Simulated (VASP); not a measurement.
A run of VASP 6.6.1 is set up as follows.

Contents of INCAR:

```
SYSTEM = BiSb
PREC = Accurate
ENCUT = 400
EDIFF = 1E-6
ISMEAR = 0
SIGMA = 0.02
LREAL = .FALSE.
LASPH = .TRUE.
NELM = 120
ALGO = Normal
ISIF = 2
LWAVE = .FALSE.
LCHARG = .TRUE.
LDIPOL = .TRUE.
IDIPOL = 3
DIPOL = 0.5 0.5 0.500
GGA = PE
IVDW = 12
LELF = .TRUE.
LVHAR = .TRUE.
LVACPOTAV = .TRUE.
NBANDS = 17
GGA_COMPAT = .FALSE.
NELMDL = -8
```

File KPOINTS:

```
regular mesh
0
G
  9 9 1
  0 0 0
```

File POSCAR:

```
BiSb
1.0
    3.8670000000      0.0000000000      0.0000000000
   -1.9335000000      3.3489202364      0.0000000000
    0.0000000000      0.0000000000     28.0000000000
Sb Bi
1 1
Direct
    0.3333333333      0.6666666667      0.5195000000
    0.6666666667      0.3333333333      0.4805000000
```

Potentials or basis: VASP PAW PBE potentials, release 64 (Sb, Bi_d).

Command:

```console
$ cat potpaw_PBE.64/Sb/POTCAR potpaw_PBE.64/Bi_d/POTCAR > POTCAR
$ mpirun -np 1 vasp_std > vasp.out
```

Estimate the largest force.

9.519 eV/Å.

What does it give for the dispersion energy per atom?

-0.279 eV.

Predict the band gap on the k mesh.

0.14 eV (least direct gap 0.27 eV).

Forces in eV/Å, atoms in the order of the input:
```
Sb   0.000  0.000  9.519
Bi   0.000  0.000 -9.519
```

Caveat: spin-orbit coupling is left out, which moves the levels of the heavy elements.

Time and hardware: the PBE+D3(BJ) single point behind this (2 atoms in its input) took 1.9 min of wall time on one MPI rank of Intel Xeon (Emerald Rapids). The host was shared with other jobs.
